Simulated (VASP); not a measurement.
# ZnSn2N3 (Imm2) in VASP: notebook

The runs below take ZnSn2N3 through single point, with PBE.

Everything below comes from runs of VASP 6.6.1. Logs are shortened: lines on timing, memory, paths and dates and some standing lists are left out, and cuts for length are marked.

## (1) The cell of the first run

Symmetry: Imm2, No. 44, orthorhombic system. Conventional cell: a = 3.545 Å, b = 10.430 Å, c = 4.897 Å, α = 90.00°, β = 90.00°, γ = 90.00°. Within 2.8 Å of Zn (site symmetry mm2) lie 4 N at 2.10 to 2.12 Å. Sn (site symmetry m) has 4 N at 2.12 to 2.17 Å within 2.8 Å. Within 2.8 Å of N (site symmetry m) lie 1 Zn at 2.12 Å and 3 Sn at 2.16 to 2.17 Å. N (site symmetry mm2) has 2 Zn at 2.10 Å and 2 Sn at 2.12 Å within 2.8 Å.

## (2) Single point, PBE

Input file INCAR:

```
SYSTEM = ZnSn2N3
PREC = Accurate
ENCUT = 520
EDIFF = 1E-6
ISMEAR = 0
SIGMA = 0.1
LREAL = .FALSE.
LASPH = .TRUE.
NELM = 80
ALGO = Normal
ISIF = 2
LWAVE = .FALSE.
LCHARG = .FALSE.
GGA = PE
NBANDS = 36
```

Input file KPOINTS:

```
Automatic mesh
0
G
  10 10 10
  0 0 0
```

Input file POSCAR:

```
ZnSn2N3
1.0
   -1.7723064137      5.2148085575      2.4483208593
    1.7723064137     -5.2148085575      2.4483208593
    1.7723064137      5.2148085575     -2.4483208593
Zn Sn N
1 2 3
Direct
    0.9910553276      0.9910553276      0.0000000000
    0.6647636904      0.0017053428      0.6630583476
    0.3386469952      0.0017053428      0.3369416524
    0.0829124964      0.2472441689      0.8356683275
    0.4115758414      0.2472441689      0.1643316725
    0.7610456491      0.2610456491      0.5000000000
```

Potentials or basis: VASP PAW PBE potentials, release 64 (Zn, Sn_d, N).

On the command line:

```sh
cat potpaw_PBE.64/Zn/POTCAR potpaw_PBE.64/Sn_d/POTCAR potpaw_PBE.64/N/POTCAR > POTCAR
mpirun -np 1 vasp_std > vasp.out
```

OUTCAR:

```text
SYSTEM = ZnSn2N3
   PREC = Accurate
   ENCUT = 520
   EDIFF = 1E-6
   ISMEAR = 0
   LREAL = .FALSE.
   LASPH = .TRUE.
   NELM = 80
   ISIF = 2
   GGA = PE

 ion  position               nearest neighbor table
   1  0.991  0.991  0.000-   6 2.10   6 2.10   4 2.12   5 2.12
   2  0.665  0.002  0.663-   6 2.12   4 2.16   5 2.17   5 2.17   3 3.40   3 3.52   3 3.52   3 3.52
                             3 3.52
   3  0.339  0.002  0.337-   6 2.12   5 2.16   4 2.17   4 2.17   2 3.40   2 3.52   2 3.52   2 3.52
                             2 3.52
   4  0.083  0.247  0.836-   1 2.12   2 2.16   3 2.17   3 2.17
   5  0.412  0.247  0.164-   1 2.12   3 2.16   2 2.17   2 2.17
   6  0.761  0.261  0.500-   1 2.10   1 2.10   3 2.12   2 2.12

  LATTYP: Found a body centered orthorhombic cell.
 ALAT       =     3.5446128274
 B/A-ratio  =     1.3814320370
 C/A-ratio  =     2.9423854234

  Lattice vectors:

 A1 = (  -1.7723064137,   5.2148085575,  -2.4483208593)
 A2 = (   1.7723064137,   5.2148085575,   2.4483208593)
 A3 = (   1.7723064137,  -5.2148085575,  -2.4483208593)

Analysis of symmetry for initial positions (statically):
=====================================================================
 Subroutine PRICEL returns:
 Original cell was already a primitive cell.

 Routine SETGRP: Setting up the symmetry group for a
 body centered orthorhombic supercell.

 Subroutine GETGRP returns: Found  4 space group operations
 (whereof  4 operations were pure point group operations)
 out of a pool of  8 trial point group operations.

The static configuration has the point symmetry C_2v.

Analysis of symmetry for dynamics (positions and initial velocities):
=====================================================================
 Subroutine PRICEL returns:
 Original cell was already a primitive cell.

 Routine SETGRP: Setting up the symmetry group for a
 body centered orthorhombic supercell.

 Subroutine GETGRP returns: Found  4 space group operations
 (whereof  4 operations were pure point group operations)
 out of a pool of  8 trial point group operations.

The dynamic configuration has the point symmetry C_2v.

 Subroutine INISYM returns: Found  4 space group operations
 (whereof  4 operations are pure point group operations),
 and found     1 'primitive' translations

----------------------------------------------------------------------------------------

                                     Primitive cell

  volume of cell :      90.5119

  direct lattice vectors                    reciprocal lattice vectors
    -1.772306414  5.214808557  2.448320859     0.000000000  0.095880797  0.204221599
     1.772306414 -5.214808557  2.448320859     0.282118259  0.000000000  0.204221599
     1.772306414  5.214808557 -2.448320859     0.282118259  0.095880797  0.000000000

  length of vectors
     6.027401874  6.027401874  6.027401874     0.225609372  0.348277438  0.297966171

  position of ions in fractional coordinates (direct lattice)
     0.991055328  0.991055328  0.000000000
     0.664763690  0.001705343  0.663058348
     0.338646995  0.001705343  0.336941652
     0.082912496  0.247244169  0.835668328
     0.411575841  0.247244169  0.164331672
     0.761045649  0.261045649  0.500000000

  ion indices of the primitive-cell ions
   primitive index   ion index
                 1           1
                 2           2
                 3           3
                 4           4
                 5           5
                 6           6

----------------------------------------------------------------------------------------

 KPOINTS: Automatic mesh

Automatic generation of k-mesh.
 Grid dimensions read from file:
 generate k-points for:   10   10   10

 Generating k-lattice:

  Cartesian coordinates                     Fractional coordinates (reciprocal lattice)
     0.000000000  0.009588080  0.020422160     0.100000000  0.000000000  0.000000000
     0.028211826  0.000000000  0.020422160    -0.000000000  0.100000000  0.000000000
     0.028211826  0.009588080  0.000000000    -0.000000000  0.000000000  0.100000000

  Length of vectors
     0.022560937  0.034827744  0.029796617

  Shift w.r.t. Gamma in fractional coordinates (k-lattice)
     0.000000000  0.000000000  0.000000000

 Subroutine IBZKPT returns following result:
 ===========================================

 Found    171 irreducible k-points:

 Following reciprocal coordinates:
            Coordinates               Weight
  0.000000  0.000000  0.000000      1.000000
  0.100000 -0.000000  0.000000      4.000000
  0.200000 -0.000000  0.000000      4.000000
  0.300000 -0.000000  0.000000      4.000000
  0.400000  0.000000  0.000000      4.000000
  0.500000 -0.000000  0.000000      2.000000
[... 16 lines left out ...]
 -0.400000  0.200000 -0.000000      8.000000
 -0.300000  0.200000 -0.000000      8.000000
 [... further k-points ...]
   k-points           NKPTS =    171   k-points in BZ     NKDIM =    171   number of bands    NBANDS=     36
   number of dos      NEDOS =    301   number of ions     NIONS =      6
   total plane-waves  NPLWV = 110592
   dimension x,y,z NGX =    48 NGY =   48 NGZ =   48
   dimension x,y,z NGXF=    96 NGYF=   96 NGZF=   96
   ions per type =               1   2   3
   NGX,Y,Z   is equivalent  to a cutoff of  13.24, 13.24, 13.24 a.u.
   NGXF,Y,Z  is equivalent  to a cutoff of  26.48, 26.48, 26.48 a.u.
 SYSTEM =  ZnSn2N3
   PREC   = accura    normal or accurate (medium, high low for compatibility)
   ISTART =      0    job   : 0-new  1-cont  2-samecut
   ICHARG =      2    charge: 1-file 2-atom 10-const
   ISPIN  =      1    spin polarized calculation?
   LNONCOLLINEAR =      F non collinear calculations
   LSORBIT =      F    spin-orbit coupling
   LASPH  =      T    aspherical Exc in radial PAW
   ENCUT  =  520.0 eV  38.22 Ry    6.18 a.u.  11.21 11.21 11.21*2*pi/ulx,y,z
   NELM   =     80;   NELMIN=  2; NELMDL= -5     # of ELM steps
   EDIFF  = 0.1E-05   stopping-criterion for ELM
   LREAL  =      F    real-space projection
   EDIFFG = 0.1E-04   stopping-criterion for IOM
   NSW    =      0    number of steps for IOM
   IBRION =     -1    ionic relax: 0-MD 1-quasi-New 2-CG
   NFREE  =      0    steps in history (QN), initial steepest desc. (CG)
   ISIF   =      2    stress and relaxation
   ISYM   =      2    0-nonsym 1-usesym 2-fastsym
   POTIM  = 0.5000    time-step for ionic-motion
   TEBEG  =    0.0;   TEEND  =   0.0 temperature during run
   PSTRESS=    0.0 pullay stress
   NELECT =      55.0000    total number of electrons
   NUPDOWN=      -1.0000    fix difference up-down
   EMIN   =  10.00;   EMAX   =-10.00  energy-range for DOS
   EFERMI =   0.00;   METHOD = LEGACY
   ISMEAR =     0;   SIGMA  =   0.10  broadening in eV -4-tet -1-fermi 0-gaus
   EFERMI_NEDOS =   21; number of points for ismear=-14 and -15
   IALGO  =     38    algorithm
   IMIX   =      4    mixing-type and parameters
     AMIX     =   0.40;   BMIX     =  1.00
     AMIX_MAG =   1.60;   BMIX_MAG =  1.00
  volume/ion in A,a.u.               =      15.09       101.80
  Fermi-wavevector in a.u.,A,eV,Ry     =   1.386630  2.620351 26.160500  1.922742
  Thomas-Fermi vector in A             =   2.510928
   LORBIT       =      0    0 simple, 1 ext, 2 COOP (PROOUT), +10 PAW based schemes
   GGA     = PE    functional components
   LHFCALC =     F    Hartree Fock is set to
   AEXX    =    0.0000 exact exchange contribution
   IVDW    =     0    specifies the selected vdW correction
   LEPSILON=     F    determine dielectric tensor
   LRPA    =     F    only Hartree local field effects (RPA)
 non-spin polarized calculation
 Gauss-broadening in eV      SIGMA  =   0.10
  energy-cutoff  :      520.00
  volume of cell :       90.51
 maximum number of plane-waves:      2464
 NGX is ok and might be reduce to    48

 number of electron      55.0000000 magnetization

 Free energy of the ion-electron system (eV)
  ---------------------------------------------------
  ext. energy  EPLUGINS =         0.00000000
  ---------------------------------------------------
  free energy    TOTEN  =       -32.48371769 eV

  energy without entropy =      -32.47650599  energy(sigma->0) =      -32.48011184

 E-fermi :   7.6753     XC(G=0): -10.7333

 val. band max:        7.6729800082   @ k =   0.5000  -0.2000   0.2000
 cond. band min:       7.6821092220   @ k =   0.5000  -0.1000   0.1000
 fundamental gap:      0.0091292137
 Fermi energy:         7.6753423197

 k-point     1 :       0.0000    0.0000    0.0000
  band No.  band energies     occupation
      1     -15.3328      2.00000
      2     -15.2902      2.00000
      3     -15.1891      2.00000
      4     -15.1770      2.00000
      5     -15.1648      2.00000
      6     -15.1039      2.00000
[... 28 lines left out ...]
     35      13.2640      0.00000
     36      14.1035      0.00000

 k-point     2 :       0.1000   -0.0000    0.0000
  band No.  band energies     occupation
      1     -15.3317      2.00000
      2     -15.2913      2.00000
      3     -15.1879      2.00000
      4     -15.1798      2.00000
      5     -15.1636      2.00000
      6     -15.1087      2.00000
[... 28 lines left out ...]
     35      13.2691      0.00000
     36      13.9267      0.00000

 k-point     3 :       0.2000   -0.0000    0.0000
  band No.  band energies     occupation
      1     -15.3294      2.00000
      2     -15.2928      2.00000
      3     -15.1881      2.00000
      4     -15.1844      2.00000
      5     -15.1604      2.00000
      6     -15.1199      2.00000
[... 28 lines left out ...]
     35      13.2264      0.00000
     36      13.6698      0.00000
[... 742 lines left out ...]
 k-point    23 :      -0.4000    0.2000   -0.0000
  band No.  band energies     occupation
      1     -15.3198      2.00000
      2     -15.2872      2.00000
      3     -15.2161      2.00000
      4     -15.1650      2.00000
      5     -15.1351      2.00000
      6     -15.1277      2.00000
[... 28 lines left out ...]
     35      13.1879      0.00000
     36      13.6708      0.00000

 k-point    24 :      -0.3000    0.2000   -0.0000
  band No.  band energies     occupation
      1     -15.3215      2.00000
      2     -15.2891      2.00000
      3     -15.2140      2.00000
      4     -15.1631      2.00000
      5     -15.1348      2.00000
      6     -15.1169      2.00000
[... 28 lines left out ...]
     35      13.1411      0.00000
     36      13.9327      0.00000

 [... further k-points ...]

------------------------ aborting loop because EDIFF is reached ----------------------------------------

  FORCE on cell =-STRESS in cart. coord.  units (eV):
  Direction    XX          YY          ZZ          XY          YZ          ZX
  --------------------------------------------------------------------------------------
  -------------------------------------------------------------------------------------
  Total        0.1275452      0.1105387      0.1133172      0.0000000      0.0000000      0.0000000
  in kB        2.2577159      1.9566777      2.0058621      0.0000000      0.0000000      0.0000000
  external PRESSURE =       2.0734186 kB  Pullay stress =       0.0000000 kB

 VOLUME and BASIS-vectors are now :
 -----------------------------------------------------------------------------
  energy-cutoff  :      520.00
  volume of cell :       90.51
      direct lattice vectors                 reciprocal lattice vectors
    -1.772306414  5.214808557  2.448320859     0.000000000  0.095880797  0.204221599
     1.772306414 -5.214808557  2.448320859     0.282118259  0.000000000  0.204221599
     1.772306414  5.214808557 -2.448320859     0.282118259  0.095880797  0.000000000

 POSITION                                       TOTAL-FORCE (eV/Angst)
 -----------------------------------------------------------------------------------
      0.00000      0.00000      4.85284         0.000000      0.000000     -0.000669
     -0.00000      6.91544      0.00835         0.000000     -0.000213      0.000608
      0.00000      3.51417      0.00835        -0.000000      0.000213      0.000608
      1.77231      3.50089     -1.23765         0.000000     -0.006196      0.003818
     -0.00000      1.71392      1.21067         0.000000      0.006196      0.003818
      0.00000      5.21481      1.27825        -0.000000     -0.000000     -0.008184
 -----------------------------------------------------------------------------------
    total drift:                               -0.000003     -0.000007      0.000534

  FREE ENERGIE OF THE ION-ELECTRON SYSTEM (eV)
  ---------------------------------------------------
  free  energy   TOTEN  =       -32.4837176884 eV

  energy  without entropy=      -32.4765059895  energy(sigma->0) =      -32.48011184
```

Run time: 11 min. Hardware: 1 thread of Intel Xeon Platinum 8559C (Emerald Rapids), shared host; peak memory 0.68 GiB.

Results:

```
Free energy            : -32.4837 eV
Pressure               : 0.2 GPa
Largest force          : 0.008 eV/Å
Band gap on the k mesh : zero (an odd number of electrons rules out a gap without spin polarisation)
```

Forces in eV/Å, atoms in the order of the input:
```
Zn   0.000  0.000 -0.001
Sn   0.000  0.000  0.001
Sn   0.000  0.000  0.001
N    0.000 -0.006  0.004
N    0.000  0.006  0.004
N    0.000  0.000 -0.008
```

Caveat: spin-orbit coupling is left out, which moves the levels of the heavy elements; an odd number of electrons without spin polarisation forces a metal; a magnetic or distorted state may lie lower.

(Part 1 of 2 ends here.)
